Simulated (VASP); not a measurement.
# MnO (Manganosite) (Fm-3m) in VASP: a series of runs

The runs below take MnO (Manganosite) through single point, with PBE.

Everything below comes from runs of VASP 6.6.1. Logs are shortened: lines on timing, memory, paths and dates and some standing lists are left out, and cuts for length are marked.

## Step 1: The cell of the first run

The structure is cubic, space group Fm-3m (No. 225). Conventional cell: a = 4.075 Å, b = 4.075 Å, c = 4.075 Å, α = 90.00°, β = 90.00°, γ = 90.00°. Mn (site symmetry m-3m) has 6 O at 2.04 Å within 2.7 Å. Within 2.7 Å of O (site symmetry m-3m) lie 6 Mn at 2.04 Å.

## Step 2: Single point, PBE (volume scaled by 0.980)

INCAR

```
PREC     = Accurate       # precision mode
ENCUT    = 520            # plane-wave cutoff, eV
EDIFF    = 1E-6           # SCF threshold, eV
ISMEAR   = 0              # smearing method
SIGMA    = 0.05           # smearing width, eV
LREAL    = False          # projectors in reciprocal space
LASPH    = True           # aspherical terms in the spheres
NELM     = 60             # most SCF steps
ALGO     = Normal         # electronic algorithm
ISIF     = 2              # what is computed and relaxed
LWAVE    = False          # write WAVECAR
LCHARG   = False          # write CHGCAR
GGA      = PE             # functional
NBANDS   = 16             # bands
```

KPOINTS

```
regular mesh
0
Gamma
  14 14 14
```

POSCAR

```
MnO
1.0
    0.0000000000      2.0373341943      2.0373341943
    2.0373341943      0.0000000000      2.0373341943
    2.0373341943      2.0373341943      0.0000000000
Mn O
1 1
Direct
    0.0000000000      0.0000000000      0.0000000000
    0.5000000000      0.5000000000      0.5000000000
```

Potentials or basis: VASP PAW PBE potentials, release 64 (Mn_pv, O).

Run with:

```sh
cat potpaw_PBE.64/Mn_pv/POTCAR potpaw_PBE.64/O/POTCAR > POTCAR
mpirun -np 1 vasp_std > vasp.out
```

OUTCAR:

```text
PREC = Accurate
   ENCUT = 520
   EDIFF = 1E-6
   ISMEAR = 0
   LREAL = False
   LASPH = True
   NELM = 60
   ISIF = 2
   GGA = PE

 ion  position               nearest neighbor table
   1  0.000  0.000  0.000-   2 2.04   2 2.04   2 2.04   2 2.04   2 2.04   2 2.04
   2  0.500  0.500  0.500-   1 2.04   1 2.04   1 2.04   1 2.04   1 2.04   1 2.04

  LATTYP: Found a face centered cubic cell.
 ALAT       =     4.0746683886

  Lattice vectors:

 A1 = (   0.0000000000,   2.0373341943,   2.0373341943)
 A2 = (   2.0373341943,   0.0000000000,   2.0373341943)
 A3 = (   2.0373341943,   2.0373341943,   0.0000000000)

Analysis of symmetry for initial positions (statically):
=====================================================================
 Subroutine PRICEL returns:
 Original cell was already a primitive cell.

 Routine SETGRP: Setting up the symmetry group for a
 face centered cubic supercell.

 Subroutine GETGRP returns: Found 48 space group operations
 (whereof 48 operations were pure point group operations)
 out of a pool of 48 trial point group operations.

The static configuration has the point symmetry O_h .

Analysis of symmetry for dynamics (positions and initial velocities):
=====================================================================
 Subroutine PRICEL returns:
 Original cell was already a primitive cell.

 Routine SETGRP: Setting up the symmetry group for a
 face centered cubic supercell.

 Subroutine GETGRP returns: Found 48 space group operations
 (whereof 48 operations were pure point group operations)
 out of a pool of 48 trial point group operations.

The dynamic configuration has the point symmetry O_h .

 Subroutine INISYM returns: Found 48 space group operations
 (whereof 48 operations are pure point group operations),
 and found     1 'primitive' translations

----------------------------------------------------------------------------------------

                                     Primitive cell

  volume of cell :      16.9129

  direct lattice vectors                    reciprocal lattice vectors
     0.000000000  2.037334194  2.037334194    -0.245418744  0.245418744  0.245418744
     2.037334194  0.000000000  2.037334194     0.245418744 -0.245418744  0.245418744
     2.037334194  2.037334194  0.000000000     0.245418744  0.245418744 -0.245418744

  length of vectors
     2.881225649  2.881225649  2.881225649     0.425077735  0.425077735  0.425077735

  position of ions in fractional coordinates (direct lattice)
     0.000000000  0.000000000  0.000000000
     0.500000000  0.500000000  0.500000000

  ion indices of the primitive-cell ions
   primitive index   ion index
                 1           1
                 2           2

----------------------------------------------------------------------------------------

 KPOINTS: regular mesh

Automatic generation of k-mesh.
 Grid dimensions read from file:
 generate k-points for:   14   14   14

 Generating k-lattice:

  Cartesian coordinates                     Fractional coordinates (reciprocal lattice)
    -0.017529910  0.017529910  0.017529910     0.071428571  0.000000000  0.000000000
     0.017529910 -0.017529910  0.017529910     0.000000000  0.071428571  0.000000000
     0.017529910  0.017529910 -0.017529910     0.000000000  0.000000000  0.071428571

  Length of vectors
     0.030362695  0.030362695  0.030362695

  Shift w.r.t. Gamma in fractional coordinates (k-lattice)
     0.000000000  0.000000000  0.000000000

 Subroutine IBZKPT returns following result:
 ===========================================

 Found    104 irreducible k-points:

 Following reciprocal coordinates:
            Coordinates               Weight
  0.000000  0.000000  0.000000      1.000000
  0.071429  0.000000  0.000000      8.000000
  0.142857  0.000000  0.000000      8.000000
  0.214286  0.000000  0.000000      8.000000
  0.285714  0.000000  0.000000      8.000000
  0.357143  0.000000  0.000000      8.000000
[... 16 lines left out ...]
  0.214286  0.142857  0.000000     24.000000
  0.285714  0.142857  0.000000     24.000000
 [... further k-points ...]
   k-points           NKPTS =    104   k-points in BZ     NKDIM =    104   number of bands    NBANDS=     16
   number of dos      NEDOS =    301   number of ions     NIONS =      2
   total plane-waves  NPLWV =  13824
   dimension x,y,z NGX =    24 NGY =   24 NGZ =   24
   dimension x,y,z NGXF=    48 NGYF=   48 NGZF=   48
   ions per type =               1   1
   NGX,Y,Z   is equivalent  to a cutoff of  13.85, 13.85, 13.85 a.u.
   NGXF,Y,Z  is equivalent  to a cutoff of  27.70, 27.70, 27.70 a.u.
 SYSTEM =  unknown system
   PREC   = accura    normal or accurate (medium, high low for compatibility)
   ISTART =      0    job   : 0-new  1-cont  2-samecut
   ICHARG =      2    charge: 1-file 2-atom 10-const
   ISPIN  =      1    spin polarized calculation?
   LNONCOLLINEAR =      F non collinear calculations
   LSORBIT =      F    spin-orbit coupling
   LASPH  =      T    aspherical Exc in radial PAW
   ENCUT  =  520.0 eV  38.22 Ry    6.18 a.u.   5.36  5.36  5.36*2*pi/ulx,y,z
   NELM   =     60;   NELMIN=  2; NELMDL= -5     # of ELM steps
   EDIFF  = 0.1E-05   stopping-criterion for ELM
   LREAL  =      F    real-space projection
   EDIFFG = 0.1E-04   stopping-criterion for IOM
   NSW    =      0    number of steps for IOM
   IBRION =     -1    ionic relax: 0-MD 1-quasi-New 2-CG
   NFREE  =      0    steps in history (QN), initial steepest desc. (CG)
   ISIF   =      2    stress and relaxation
   ISYM   =      2    0-nonsym 1-usesym 2-fastsym
   POTIM  = 0.5000    time-step for ionic-motion
   TEBEG  =    0.0;   TEEND  =   0.0 temperature during run
   PSTRESS=    0.0 pullay stress
   NELECT =      19.0000    total number of electrons
   NUPDOWN=      -1.0000    fix difference up-down
   EMIN   =  10.00;   EMAX   =-10.00  energy-range for DOS
   EFERMI =   0.00;   METHOD = LEGACY
   ISMEAR =     0;   SIGMA  =   0.05  broadening in eV -4-tet -1-fermi 0-gaus
   EFERMI_NEDOS =   21; number of points for ismear=-14 and -15
   IALGO  =     38    algorithm
   IMIX   =      4    mixing-type and parameters
     AMIX     =   0.40;   BMIX     =  1.00
     AMIX_MAG =   1.60;   BMIX_MAG =  1.00
  volume/ion in A,a.u.               =       8.46        57.07
  Fermi-wavevector in a.u.,A,eV,Ry     =   1.701847  3.216024 39.406309  2.896282
  Thomas-Fermi vector in A             =   2.781724
   LORBIT       =      0    0 simple, 1 ext, 2 COOP (PROOUT), +10 PAW based schemes
   GGA     = PE    functional components
   LHFCALC =     F    Hartree Fock is set to
   AEXX    =    0.0000 exact exchange contribution
   IVDW    =     0    specifies the selected vdW correction
   LEPSILON=     F    determine dielectric tensor
   LRPA    =     F    only Hartree local field effects (RPA)
 non-spin polarized calculation
 Gauss-broadening in eV      SIGMA  =   0.05
  energy-cutoff  :      520.00
  volume of cell :       16.91
 maximum number of plane-waves:       471
 NGX is ok and might be reduce to    24
   NGX = 11   NGY = 11   NGZ = 11

 number of electron      18.9999995 magnetization

 Free energy of the ion-electron system (eV)
  ---------------------------------------------------
  ext. energy  EPLUGINS =         0.00000000
  ---------------------------------------------------
  free energy    TOTEN  =       -14.83928673 eV

  energy without entropy =      -14.83233707  energy(sigma->0) =      -14.83581190

 E-fermi :  10.6352     XC(G=0): -13.5506

 val. band max:       10.6326827388   @ k =   0.4286   0.1429   0.0000
 cond. band min:      10.6430952723   @ k =  -0.4286   0.1429   0.0714
 fundamental gap:      0.0104125336
 Fermi energy:        10.6351586826

 k-point     1 :       0.0000    0.0000    0.0000
  band No.  band energies     occupation
      1     -37.6491      2.00000
      2     -37.6491      2.00000
      3     -37.6491      2.00000
      4     -11.8347      2.00000
      5       5.7597      2.00000
      6       5.7597      2.00000
[... 8 lines left out ...]
     15      30.4184      0.00000
     16      30.4184      0.00000

 k-point     2 :       0.0714    0.0000    0.0000
  band No.  band energies     occupation
      1     -37.6597      2.00000
      2     -37.6503      2.00000
      3     -37.6502      2.00000
      4     -11.7662      2.00000
      5       5.3625      2.00000
      6       5.5501      2.00000
[... 8 lines left out ...]
     15      30.2929      0.00000
     16      30.2929      0.00000

 k-point     3 :       0.1429    0.0000    0.0000
  band No.  band energies     occupation
      1     -37.6893      2.00000
      2     -37.6534      2.00000
      3     -37.6534      2.00000
      4     -11.5705      2.00000
      5       4.4327      2.00000
      6       5.0655      2.00000
[... 8 lines left out ...]
     15      29.7861      0.00000
     16      29.7861      0.00000

 k-point     4 :       0.2143    0.0000    0.0000
  band No.  band energies     occupation
      1     -37.7317      2.00000
      2     -37.6580      2.00000
      3     -37.6580      2.00000
      4     -11.2742      2.00000
      5       3.3311      2.00000
      6       4.5158      2.00000
[... 8 lines left out ...]
     15      28.7842      0.00000
     16      28.7842      0.00000
[... 324 lines left out ...]
 k-point    22 :       0.1429    0.1429    0.0000
  band No.  band energies     occupation
      1     -37.6864      2.00000
      2     -37.6627      2.00000
      3     -37.6627      2.00000
      4     -11.5016      2.00000
      5       3.8415      2.00000
      6       5.2750      2.00000
[... 8 lines left out ...]
     15      29.0357      0.00000
     16      29.0357      0.00000

 k-point    23 :       0.2143    0.1429    0.0000
  band No.  band energies     occupation
      1     -37.7135      2.00000
      2     -37.6693      2.00000
      3     -37.6670      2.00000
      4     -11.3036      2.00000
      5       3.2064      2.00000
      6       4.8986      2.00000
[... 8 lines left out ...]
     15      28.0958      0.00000
     16      28.5081      0.00000

 k-point    24 :       0.2857    0.1429    0.0000
  band No.  band energies     occupation
      1     -37.7516      2.00000
      2     -37.6754      2.00000
      3     -37.6720      2.00000
      4     -11.0319      2.00000
      5       2.5534      2.00000
      6       4.2978      2.00000
[... 8 lines left out ...]
     15      26.7183      0.00000
     16      27.8274      0.00000

 [... further k-points ...]
[... 5 lines left out ...]
  --------------------------------------------------------------------------------------
  -------------------------------------------------------------------------------------
  Total        0.6595025      0.6595025      0.6595025     -0.0000000      0.0000000     -0.0000000
  in kB       62.4755698     62.4755698     62.4755698     -0.0000000      0.0000000     -0.0000000
  external PRESSURE =      62.4755698 kB  Pullay stress =       0.0000000 kB

 VOLUME and BASIS-vectors are now :
 -----------------------------------------------------------------------------
  energy-cutoff  :      520.00
  volume of cell :       16.91
      direct lattice vectors                 reciprocal lattice vectors
     0.000000000  2.037334194  2.037334194    -0.245418744  0.245418744  0.245418744
     2.037334194  0.000000000  2.037334194     0.245418744 -0.245418744  0.245418744
     2.037334194  2.037334194  0.000000000     0.245418744  0.245418744 -0.245418744

 POSITION                                       TOTAL-FORCE (eV/Angst)
 -----------------------------------------------------------------------------------
      0.00000      0.00000      0.00000         0.000000     -0.000000     -0.000000
      2.03733      2.03733      2.03733         0.000000      0.000000      0.000000
 -----------------------------------------------------------------------------------
    total drift:                                0.000000     -0.000000     -0.000000

  FREE ENERGIE OF THE ION-ELECTRON SYSTEM (eV)
  ---------------------------------------------------
  free  energy   TOTEN  =       -14.8392867269 eV

  energy  without entropy=      -14.8323370679  energy(sigma->0) =      -14.83581190
```

Run time: 16 s. Hardware: 1 thread of Intel Xeon Platinum 8259CL at 2.50GHz (Skylake/Cascade Lake), shared host; peak memory 0.16 GiB.

What came out:

```
Free energy : -14.8393 eV
Pressure    : 6.2 GPa
```

Caveat: the cell differs from its parent crystal (volume scaled by 0.980); an odd number of electrons without spin polarisation forces a metal; a magnetic or distorted state may lie lower; the run has no spin polarisation; semilocal functionals often make such compounds metallic where correlation or magnetic order opens a gap, which also shifts bond lengths. Spin polarisation is off, so any magnetic state and its effect on volume and gap are missing.

## Step 3: Single point, PBE

This run uses another cell than the first one, of 10.99 Å³/atom, 1.299 times its volume.

INCAR

```
SYSTEM = MnO
PREC = Accurate
ENCUT = 520
EDIFF = 1E-6
ISMEAR = 0
SIGMA = 0.05
LREAL = .False.
LASPH = .True.
NELM = 100
ALGO = Normal
ISIF = 2
LWAVE = .False.
LCHARG = .True.
GGA = PE
LELF = .True.
LVHAR = .True.
NBANDS = 16
```

KPOINTS

```
Automatic mesh
0
Gamma
  14 14 14
  0 0 0
```

POSCAR

```
MnO
1.0
    0.0000000000      2.2230000000      2.2230000000
    2.2230000000      0.0000000000      2.2230000000
    2.2230000000      2.2230000000      0.0000000000
Mn O
1 1
Direct
    0.0000000000      0.0000000000      0.0000000000
    0.5000000000      0.5000000000      0.5000000000
```

Potentials or basis: VASP PAW PBE potentials, release 64 (Mn_pv, O).

Run with:

```sh
cat potpaw_PBE.64/Mn_pv/POTCAR potpaw_PBE.64/O/POTCAR > POTCAR
mpirun -np 1 vasp_std > vasp.out
```

OUTCAR:

```text
SYSTEM = MnO
   PREC = Accurate
   ENCUT = 520
   EDIFF = 1E-6
   ISMEAR = 0
   LREAL = .False.
   LASPH = .True.
   NELM = 100
   ISIF = 2
   GGA = PE

 ion  position               nearest neighbor table
   1  0.000  0.000  0.000-   2 2.22   2 2.22   2 2.22   2 2.22   2 2.22   2 2.22
   2  0.500  0.500  0.500-   1 2.22   1 2.22   1 2.22   1 2.22   1 2.22   1 2.22

  LATTYP: Found a face centered cubic cell.
 ALAT       =     4.4460000000

  Lattice vectors:

 A1 = (   0.0000000000,   2.2230000000,   2.2230000000)
 A2 = (   2.2230000000,   0.0000000000,   2.2230000000)
[... 642 lines left out ...]

  FORCE on cell =-STRESS in cart. coord.  units (eV):
  Direction    XX          YY          ZZ          XY          YZ          ZX
  --------------------------------------------------------------------------------------
  -------------------------------------------------------------------------------------
  Total       -4.6529323     -4.6529323     -4.6529323     -0.0000000     -0.0000000      0.0000000
  in kB     -339.3039632   -339.3039632   -339.3039632     -0.0000000     -0.0000000      0.0000000
  external PRESSURE =    -339.3039632 kB  Pullay stress =       0.0000000 kB

 VOLUME and BASIS-vectors are now :
 -----------------------------------------------------------------------------
  energy-cutoff  :      520.00
  volume of cell :       21.97
      direct lattice vectors                 reciprocal lattice vectors
     0.000000000  2.223000000  2.223000000    -0.224921278  0.224921278  0.224921278
     2.223000000  0.000000000  2.223000000     0.224921278 -0.224921278  0.224921278
     2.223000000  2.223000000  0.000000000     0.224921278  0.224921278 -0.224921278

 POSITION                                       TOTAL-FORCE (eV/Angst)
 -----------------------------------------------------------------------------------
      0.00000      0.00000      0.00000        -0.000000     -0.000000      0.000000
      2.22300      2.22300      2.22300         0.000000      0.000000      0.000000
 -----------------------------------------------------------------------------------
    total drift:                                0.000000     -0.000000     -0.000000

  FREE ENERGIE OF THE ION-ELECTRON SYSTEM (eV)
  ---------------------------------------------------
  free  energy   TOTEN  =       -14.2376880121 eV

  energy  without entropy=      -14.2270021852  energy(sigma->0) =      -14.23234510
```

stdout:

```text
POSCAR found type information on POSCAR MnO
 POSCAR found :  2 types and       2 ions
 scaLAPACK will be used
 LDA part: xc-table for (Slater+PW92), standard interpolation
 POSCAR, INCAR and KPOINTS ok, starting setup
 FFT: planning ... GRIDC
 FFT: planning ... GRID_SOFT
 FFT: planning ... GRID
 WAVECAR not read
 entering main loop
```

Run time: 22 s. Hardware: 1 thread of Intel Xeon Platinum 8259CL at 2.50GHz (Skylake/Cascade Lake), shared host; peak memory 0.16 GiB.

What came out:

| Quantity | Value |
| --- | --- |
| Free energy | -14.2377 eV |
| Pressure | -33.9 GPa |

Levels at points of the mesh, in eV from the Fermi level:
```csv
k point,band 7,band 8,band 9,band 10,band 11,band 12,band 13,band 14
"(0.00, 0.00, 0.00)",-3.72,-1.13,-1.13,-1.13,-0.58,-0.58,0.40,14.90
"(0.50, 0.00, 0.00)",-5.41,-0.15,-0.15,0.01,1.73,1.73,4.41,8.54
"(0.50, 0.50, 0.00)",-4.65,-2.30,-0.10,0.15,0.19,0.19,6.31,8.42
```

Caveat: an odd number of electrons without spin polarisation forces a metal; a magnetic or distorted state may lie lower; the run has no spin polarisation; semilocal functionals often make such compounds metallic where correlation or magnetic order opens a gap, which also shifts bond lengths. With open d or f shells a metallic result of PBE can be an artefact of self-interaction; +U or a hybrid may open a gap.
